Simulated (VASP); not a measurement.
# NiO (Imm2) in VASP: notebook

Runs on NiO. Level: r2SCAN+U. Tasks: single point.

All numbers are computed with VASP 6.6.1; they aren't measurements. Logs are shortened: lines on timing, memory, paths and dates and some standing lists are left out, and cuts for length are marked.

## (1) The cell of the first run

The structure is orthorhombic, space group Imm2 (No. 44). The conventional cell has a = 2.987 Å, b = 4.224 Å, c = 2.987 Å, α = 90.00°, β = 90.00°, γ = 90.00°. Within 2.7 Å of Ni (site symmetry mm2) lie 6 O at 2.04 to 2.18 Å. O (site symmetry mm2) has 6 Ni at 2.04 to 2.18 Å within 2.7 Å.

## (2) Single point, r2SCAN+U, collinear spin, ferromagnetic start

Input file POSCAR:

```
NiO
1.0
    0.0000000000      2.1120146539      2.1120146539
    2.1120146539      0.0000000000      2.1120146539
    2.1120146539      2.1120146539      0.0000000000
Ni O
1 1
Direct
    0.0334802024      0.0000000000      0.0000000000
    0.5000000000      0.5000000000      0.5000000000
```

Input file INCAR.step1:

```
SYSTEM = NiO
PREC = Accurate
ENCUT = 520
ISMEAR = 0
SIGMA = 0.05
LREAL = .FALSE.
LASPH = .TRUE.
NELM = 150
ISPIN = 2
MAGMOM = 1.96 0.17
LMAXMIX = 4
LDAU = .TRUE.
LDAUTYPE = 2
LDAUL = 2 -1
LDAUU = 6.2 0
LDAUJ = 0 0
NBANDS = 19
GGA = PE
ALGO = Normal
EDIFF = 1E-4
LWAVE = .TRUE.
LCHARG = .FALSE.
```

Input file INCAR.step2:

```
SYSTEM = NiO
PREC = Accurate
ENCUT = 520
EDIFF = 1E-7
ISMEAR = 0
SIGMA = 0.05
LREAL = .FALSE.
LASPH = .TRUE.
NELM = 150
ALGO = Normal
ISIF = 2
LWAVE = .FALSE.
LCHARG = .FALSE.
ISPIN = 2
MAGMOM = 1.96 0.17
LORBIT = 11
LMAXMIX = 4
LDAU = .TRUE.
LDAUTYPE = 2
LDAUL = 2 -1
LDAUU = 6.2 0
LDAUJ = 0 0
LDAUPRINT = 1
METAGGA = R2SCAN
LMIXTAU = .TRUE.
NBANDS = 19
ISTART = 1
```

Input file KPOINTS:

```
Automatic mesh
0
G
  10 10 10
  0 0 0
```

Potentials or basis: VASP PAW PBE potentials, release 64 (Ni, O).

Run with:

```sh
cat potpaw_PBE.64/Ni/POTCAR potpaw_PBE.64/O/POTCAR > POTCAR
cp INCAR.step1 INCAR
mpirun -np 1 vasp_std > vasp.out
cp INCAR.step2 INCAR
mpirun -np 1 vasp_std > vasp.out
```

OUTCAR:

```text
SYSTEM = NiO
   PREC = Accurate
   ENCUT = 520
   EDIFF = 1E-7
   ISMEAR = 0
   LREAL = .FALSE.
   LASPH = .TRUE.
   NELM = 150
   ISIF = 2
   ISPIN = 2
   LORBIT = 11
   METAGGA = R2SCAN
   ISTART = 1

 ion  position               nearest neighbor table
   1  0.033  0.000  0.000-   2 2.04   2 2.04   2 2.11   2 2.11   2 2.18   2 2.18
   2  0.500  0.500  0.500-   1 2.04   1 2.04   1 2.11   1 2.11   1 2.18   1 2.18

  LATTYP: Found a face centered cubic cell.
 ALAT       =     4.2240293078

  Lattice vectors:

 A1 = (   0.0000000000,   2.1120146539,   2.1120146539)
 A2 = (   2.1120146539,   0.0000000000,   2.1120146539)
 A3 = (   2.1120146539,   2.1120146539,   0.0000000000)

Analysis of symmetry for initial positions (statically):
=====================================================================
 Subroutine PRICEL returns:
 Original cell was already a primitive cell.

 Routine SETGRP: Setting up the symmetry group for a
 face centered cubic supercell.

 Subroutine GETGRP returns: Found  4 space group operations
 (whereof  4 operations were pure point group operations)
 out of a pool of 48 trial point group operations.

The static configuration has the point symmetry C_2v.

Analysis of symmetry for dynamics (positions and initial velocities):
=====================================================================
 Subroutine PRICEL returns:
 Original cell was already a primitive cell.

 Routine SETGRP: Setting up the symmetry group for a
 face centered cubic supercell.

 Subroutine GETGRP returns: Found  4 space group operations
 (whereof  4 operations were pure point group operations)
 out of a pool of 48 trial point group operations.

The dynamic configuration has the point symmetry C_2v.

Analysis of structural, dynamic, and magnetic symmetry:
=====================================================================
 Subroutine PRICEL returns:
 Original cell was already a primitive cell.

[... 173 lines left out ...]
  o =  0.1096  v =  0.0000  0.0000  0.0000  0.0000  0.0000  0.0000 -0.0000 -0.8660  0.0000 -0.5000      0.0000  0.0000  0.0000  0.0000  0.0000  0.0000  0.0000  0.0000  0.0000  0.0000
  o =  0.9838  v =  0.0000  0.0000  0.0000  0.0000  0.0000 -0.7071  0.0000  0.0000 -0.7071 -0.0000      0.0000  0.0000  0.0000  0.0000  0.0000  0.0000  0.0000  0.0000  0.0000  0.0000
  o =  0.9838  v =  0.0000  0.0000  0.0000  0.0000  0.0000 -0.7071 -0.0000 -0.0000  0.7071  0.0000      0.0000  0.0000  0.0000  0.0000  0.0000  0.0000  0.0000  0.0000  0.0000  0.0000
  o =  0.9840  v =  0.0000  0.0000  0.0000  0.0000  0.0000  0.0000  1.0000  0.0017  0.0000 -0.0029      0.0000  0.0000  0.0000  0.0000  0.0000  0.0000  0.0000  0.0000  0.0000  0.0000
  o =  0.9848  v =  0.7071 -0.0000 -0.0000  0.7071  0.0000  0.0000  0.0000  0.0000  0.0000  0.0000      0.0000  0.0000  0.0000  0.0000  0.0000  0.0000  0.0000  0.0000  0.0000  0.0000
  o =  0.9849  v = -0.7071 -0.0000 -0.0000  0.7071  0.0000  0.0000  0.0000  0.0000  0.0000  0.0000      0.0000  0.0000  0.0000  0.0000  0.0000  0.0000  0.0000  0.0000  0.0000  0.0000
  o =  0.9853  v =  0.0000  0.9999  0.0063  0.0000 -0.0109  0.0000  0.0000  0.0000  0.0000  0.0000      0.0000  0.0000  0.0000  0.0000  0.0000  0.0000  0.0000  0.0000  0.0000  0.0000
  o =  1.0347  v =  0.0000  0.0126 -0.5000  0.0000  0.8660  0.0000  0.0000  0.0000  0.0000  0.0000      0.0000  0.0000  0.0000  0.0000  0.0000  0.0000  0.0000  0.0000  0.0000  0.0000
  o =  1.0357  v =  0.0000  0.0000 -0.8660  0.0000 -0.5000  0.0000  0.0000  0.0000  0.0000  0.0000      0.0000  0.0000  0.0000  0.0000  0.0000  0.0000  0.0000  0.0000  0.0000  0.0000

 number of electron      16.0000006 magnetization       2.0000000

 Free energy of the ion-electron system (eV)
  ---------------------------------------------------
  ext. energy  EPLUGINS =         0.00000000
  ---------------------------------------------------
  free energy    TOTEN  =       -19.02118793 eV

  energy without entropy =      -19.02118793  energy(sigma->0) =      -19.02118793

 E-fermi :   6.1372     XC(G=0): -13.1733

 val. band max:        5.9434235818   @ k =   0.5000   0.0000   0.0000
 cond. band min:       9.1215810937   @ k =   0.0000   0.0000   0.0000
 fundamental gap:      3.1781575119
 Fermi energy:         6.1371668279

 spin component 1

 k-point     1 :       0.0000    0.0000    0.0000
  band No.  band energies     occupation
      1     -13.4448      1.00000
      2      -0.6652      1.00000
      3      -0.6250      1.00000
      4       0.7250      1.00000
      5       0.7310      1.00000
      6       0.7602      1.00000
[... 1049 lines left out ...]
     18      38.3629      0.00000
     19      40.0154      0.00000

 [... further k-points ...]

------------------------ aborting loop because EDIFF is reached ----------------------------------------

  FORCE on cell =-STRESS in cart. coord.  units (eV):
  Direction    XX          YY          ZZ          XY          YZ          ZX
  --------------------------------------------------------------------------------------
  -------------------------------------------------------------------------------------
  Total       -1.0405785     -0.8272649     -0.8272649      0.0000000     -0.0186719      0.0000000
  in kB      -88.4839817    -70.3451892    -70.3451892      0.0000000     -1.5877348      0.0000000
  external PRESSURE =     -76.3914534 kB  Pullay stress =       0.0000000 kB

 VOLUME and BASIS-vectors are now :
 -----------------------------------------------------------------------------
  energy-cutoff  :      520.00
  volume of cell :       18.84
      direct lattice vectors                 reciprocal lattice vectors
     0.000000000  2.112014654  2.112014654    -0.236740782  0.236740782  0.236740782
     2.112014654  0.000000000  2.112014654     0.236740782 -0.236740782  0.236740782
     2.112014654  2.112014654  0.000000000     0.236740782  0.236740782 -0.236740782

 POSITION                                       TOTAL-FORCE (eV/Angst)
 -----------------------------------------------------------------------------------
      0.00000      0.07071      0.07071         0.000000     -0.365569     -0.365569
      2.11201      2.11201      2.11201        -0.000000      0.365569      0.365569
 -----------------------------------------------------------------------------------
    total drift:                                0.000018     -0.006748     -0.006747

  FREE ENERGIE OF THE ION-ELECTRON SYSTEM (eV)
  ---------------------------------------------------
  free  energy   TOTEN  =       -19.0211879295 eV

  energy  without entropy=      -19.0211879295  energy(sigma->0) =      -19.02118793

 total charge

# of ion       s       p       d       tot
------------------------------------------
    1        0.335   0.411   8.168   8.914
    2        1.551   3.510   0.000   5.061
--------------------------------------------------
tot          1.886   3.920   8.168  13.975

 magnetization (x)

# of ion       s       p       d       tot
------------------------------------------
    1        0.014   0.014   1.854   1.882
    2        0.015   0.110   0.000   0.125
--------------------------------------------------
tot          0.028   0.124   1.854   2.007
```

OUTCAR.step1:

```text
SYSTEM = NiO
   PREC = Accurate
   ENCUT = 520
   ISMEAR = 0
   LREAL = .FALSE.
   LASPH = .TRUE.
[... 1303 lines left out ...]
      0.00000      0.07071      0.07071        -0.000000     -0.316110     -0.316110
      2.11201      2.11201      2.11201         0.000000      0.316110      0.316110
 -----------------------------------------------------------------------------------
    total drift:                                0.000000      0.001478      0.001479

  FREE ENERGIE OF THE ION-ELECTRON SYSTEM (eV)
  ---------------------------------------------------
  free  energy   TOTEN  =       -10.1403036662 eV

  energy  without entropy=      -10.1403036662  energy(sigma->0) =      -10.14030367
```

It took 11 min on 1 thread of Intel Xeon 8259CL, shared host; peak memory 0.23 GiB.

What came out:

```yaml
Free_energy: -19.0212 eV
Pressure: -7.6 GPa
Largest_force: 0.517 eV/Å
Band_gap_on_the_k_mesh: 3.18 eV (least direct gap 3.98 eV)
Net_moment: 2.00 μB per cell
Site_moments: Ni +1.88; O +0.12 μB
Valence_electrons_inside_the_program's_atomic_spheres: Ni 8.91; O 5.06
```

Forces on the atoms (eV/Å):
```
Ni   0.000 -0.366 -0.366
O    0.000  0.366  0.366
```

Stress tensor (GPa, compression positive):
```
-8.85  0.00  0.00
 0.00 -7.03 -0.16
 0.00 -0.16 -7.03
```

Eigenvalues of the final occupation matrices:
| site | spin | trace | eigenvalues |
| --- | --- | --- | --- |
| site 1 d | 1 | 5.03 | 0.98 0.98 0.99 1.03 1.04 |
| site 1 d | 2 | 3.17 | 0.11 0.11 0.98 0.98 0.98 |

Caveat: the cell differs from its parent crystal (all Ni atoms moved -0.100 Å, as atom 1 towards its neighbour atom 1 (Ni) at 2.987 Å); the cell stands under tension; the PAW data sets were made with another functional, which shifts forces and pressure a little; a cell with one magnetic atom can't hold antiferromagnetic order, which such compounds often take.

## (3) Single point, r2SCAN+U, collinear spin, ferromagnetic start

Changes to POSCAR since step 2:

```diff
@@ -8,3 +8,3 @@
 Direct
-    0.0334802024      0.0000000000      0.0000000000
+   -0.0167401012      0.0000000000      0.0000000000
     0.5000000000      0.5000000000      0.5000000000
```

Input file INCAR.step1:

```
SYSTEM = NiO
ALGO = Normal
EDIFF = 1E-4
ENCUT = 520
GGA = PE
ISMEAR = 0
ISPIN = 2
LASPH = .True.
LCHARG = .False.
LDAU = .True.
LDAUJ = 0 0
LDAUL = 2 -1
LDAUTYPE = 2
LDAUU = 6.2 0
LMAXMIX = 4
LREAL = .False.
LWAVE = .True.
MAGMOM = 1.96 0.17
NBANDS = 19
NELM = 150
PREC = Accurate
SIGMA = 0.05
```

Input file INCAR.step2:

```
SYSTEM = NiO
ALGO = Normal
EDIFF = 1E-7
ENCUT = 520
ISIF = 2
ISMEAR = 0
ISPIN = 2
ISTART = 1
LASPH = .True.
LCHARG = .False.
LDAU = .True.
LDAUJ = 0 0
LDAUL = 2 -1
LDAUPRINT = 1
LDAUTYPE = 2
LDAUU = 6.2 0
LMAXMIX = 4
LMIXTAU = .True.
LORBIT = 11
LREAL = .False.
LWAVE = .False.
MAGMOM = 1.96 0.17
METAGGA = R2SCAN
NBANDS = 19
NELM = 150
PREC = Accurate
SIGMA = 0.05
```

Input file KPOINTS:

```
k-points
0
Gamma
  10 10 10
  0 0 0
```

Potentials or basis: VASP PAW PBE potentials, release 64 (Ni, O).

Run with:

```sh
cat potpaw_PBE.64/Ni/POTCAR potpaw_PBE.64/O/POTCAR > POTCAR
cp INCAR.step1 INCAR
mpirun -np 1 vasp_std > vasp.out
cp INCAR.step2 INCAR
mpirun -np 1 vasp_std > vasp.out
```

It took 10 min on 1 thread of Intel Xeon 8259CL, shared host; peak memory 0.23 GiB.

It converged, with:

* Free energy: -19.0405 eV
* Pressure: -8.4 GPa
* Largest force: 0.244 eV/Å
* Band gap on the k mesh: 3.19 eV (least direct gap 4.02 eV)
* Net moment: 2.00 μB per cell
* Site moments: Ni +1.88; O +0.12 μB
* Valence electrons inside the program's atomic spheres: Ni 8.90; O 5.06

Forces on the atoms (eV/Å):
```
Ni   0.000  0.173  0.173
O    0.000 -0.173 -0.173
```

Stress tensor (GPa, compression positive):
```
-8.69  0.00  0.00
 0.00 -8.24 -0.03
 0.00 -0.03 -8.24
```

Levels at points of the mesh, in eV from the valence-band top:
Spin up:
| k point | band 7 | band 8 | band 9 | band 10 | band 11 | band 12 |
| --- | --- | --- | --- | --- | --- | --- |
| (0.00, 0.00, 0.00) | -1.18 | -1.18 | -1.17 | 3.19 | 18.48 | 18.48 |
| (0.50, 0.00, 0.00) | -3.23 | 0.00 | 0.00 | 7.42 | 11.79 | 15.71 |
| (0.00, 0.50, 0.00) | -3.23 | -0.01 | -0.01 | 7.42 | 11.79 | 15.71 |
| (0.50, 0.50, 0.00) | -4.45 | -2.54 | -2.53 | 7.59 | 12.04 | 12.75 |
| (0.00, 0.50, 0.50) | -4.45 | -2.54 | -2.52 | 7.59 | 12.03 | 12.75 |
Spin down:
```csv
k point,band 4,band 5,band 6,band 7,band 8,band 9,band 10,band 11
"(0.00, 0.00, 0.00)",-4.24,-0.87,-0.84,-0.84,3.65,4.16,4.17,18.86
"(0.50, 0.00, 0.00)",-4.15,-2.39,-1.73,-1.71,6.29,6.31,7.70,12.37
"(0.00, 0.50, 0.00)",-4.15,-2.40,-1.72,-1.72,6.25,6.30,7.73,12.37
"(0.50, 0.50, 0.00)",-3.43,-3.43,-2.23,-2.21,4.64,5.00,8.38,12.41
"(0.00, 0.50, 0.50)",-3.43,-3.43,-2.24,-2.20,4.64,5.01,8.39,12.40
```

Eigenvalues of the final occupation matrices:
```tsv
site	spin	trace	eigenvalues
site 1 d	1	5.02	0.98 0.98 0.98 1.03 1.04
site 1 d	2	3.17	0.11 0.11 0.98 0.98 0.98
```

Caveat: the cell differs from its parent crystal (all Ni atoms moved +0.050 Å, as atom 1 towards its neighbour atom 1 (Ni) at 2.987 Å); the cell stands under tension; the PAW data sets were made with another functional, which shifts forces and pressure a little; a cell with one magnetic atom can't hold antiferromagnetic order, which such compounds often take. The state reached can hang on the start; a lower one may exist.
